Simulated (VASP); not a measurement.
Here is a VASP 6.6.1 calculation.

Contents of POSCAR:

```
CuAu
1.0
    1.4562763578      0.8407815472      4.1296069453
   -1.4562763578      0.8407815472      4.1296069453
    0.0000000000     -1.6815630944      4.1296069453
Au Cu
1 1
Direct
    0.0000000000      0.0000000000      0.0000000000
    0.5000000000      0.5000000000      0.5000000000
```

The input INCAR.step1:

```
SYSTEM = CuAu
  PREC = Accurate
  ENCUT = 480
  EDIFF = 1E-5
  ISMEAR = -1
  SIGMA = 0.05
  LREAL = .FALSE.
  LASPH = .TRUE.
  NELM = 120
  ALGO = Normal
  ISIF = 2
  LWAVE = .TRUE.
  LCHARG = .FALSE.
  GGA = PE
  NBANDS = 18
  GGA_COMPAT = .FALSE.
  KPAR = 8
```

Contents of INCAR.step2:

```
SYSTEM = CuAu
  PREC = Accurate
  ENCUT = 480
  EDIFF = 1E-6
  ISMEAR = -1
  SIGMA = 0.05
  LREAL = .FALSE.
  LASPH = .TRUE.
  NELM = 120
  ALGO = Normal
  ISIF = 2
  LWAVE = .FALSE.
  LCHARG = .FALSE.
  GGA = PE
  LHFCALC = .TRUE.
  HFSCREEN = 0.2079
  PRECFOCK = Normal
  ISTART = 1
  NBANDS = 18
  GGA_COMPAT = .FALSE.
  KPAR = 8
```

KPOINTS

```
Automatic mesh
0
G
  6 6 6
  0 0 0
```

Potentials or basis: VASP PAW PBE potentials, release 64 (Au, Cu).

Launch:

```sh
$ cat potpaw_PBE.64/Au/POTCAR potpaw_PBE.64/Cu/POTCAR > POTCAR
$ cp INCAR.step1 INCAR
$ mpirun -np 8 vasp_std > vasp.out
$ cp INCAR.step2 INCAR
$ mpirun -np 8 vasp_std > vasp.out
```

Task: Estimate the pressure.

Result: -0.1 GPa.

Task: Estimate the band gap on the k mesh.

Result: Zero (bands 11 and 12 overlap by 5.67 eV).

Stress tensor (GPa, compression positive):
```
-0.20  0.00  0.00
 0.00 -0.20  0.00
 0.00  0.00  0.07
```

Caveat: the k points lie up to 0.42 Å⁻¹ apart, too coarse for converged energies and pressures of a metal; the PAW data sets were made with another functional, which shifts forces and pressure a little; spin-orbit coupling is left out, which moves the levels of the heavy elements.

The HSE06 single point behind this (2 atoms in its input) took 31 min of wall time on 8 MPI ranks of AMD EPYC 7R43 (Zen 3). The host was shared with other jobs.
